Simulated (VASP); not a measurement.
# Br: single point with PBE

The system is Br.

```
CELL_PARAMETERS angstrom
0.00000 2.36604 2.36604
2.36604 0.00000 2.36604
2.36604 2.36604 0.00000
ATOMIC_POSITIONS crystal
Br 0.00000 0.00000 0.00000
```

| Property | Result |
| --- | --- |
| Program | VASP 6.6.1 |
| Task | single point |
| Functional | PBE |
| Potentials or basis | VASP PAW PBE potentials, release 64 (Br) |
| Cutoff | 500 eV |
| k mesh | 14 × 14 × 14 |
| Occupations | fermi-dirac, width 0.08 eV |
| Spin | no spin polarisation |
| Dipole correction | no |
| Further INCAR settings | ALGO = Normal; EDIFF = 1e-06; NBANDS = 10 |

```yaml
Pressure: 0.0 GPa
Band_gap_on_the_k_mesh: zero (an odd number of electrons rules out a gap without spin polarisation)
```

Levels at points of the mesh, in eV from the Fermi level:
| k point | band 1 | band 2 | band 3 | band 4 | band 5 | band 6 | band 7 | band 8 | band 9 |
| --- | --- | --- | --- | --- | --- | --- | --- | --- | --- |
| (0.00, 0.00, 0.00) | -15.23 | 0.86 | 0.86 | 0.86 | 7.97 | 12.55 | 12.55 | 12.55 | 16.67 |
| (0.50, 0.00, 0.00) | -13.88 | -4.46 | 0.23 | 0.23 | 8.37 | 11.92 | 11.92 | 14.59 | 18.18 |
| (0.50, 0.50, 0.00) | -13.41 | -3.97 | -1.05 | -1.05 | 6.67 | 7.87 | 18.51 | 20.32 | 21.07 |

It took 9.6 s on 1 thread of Intel Xeon 8481C, with other jobs on the host, peak memory 0.15 GiB.

Caveat: an odd number of electrons without spin polarisation forces a metal; a magnetic or distorted state may lie lower.
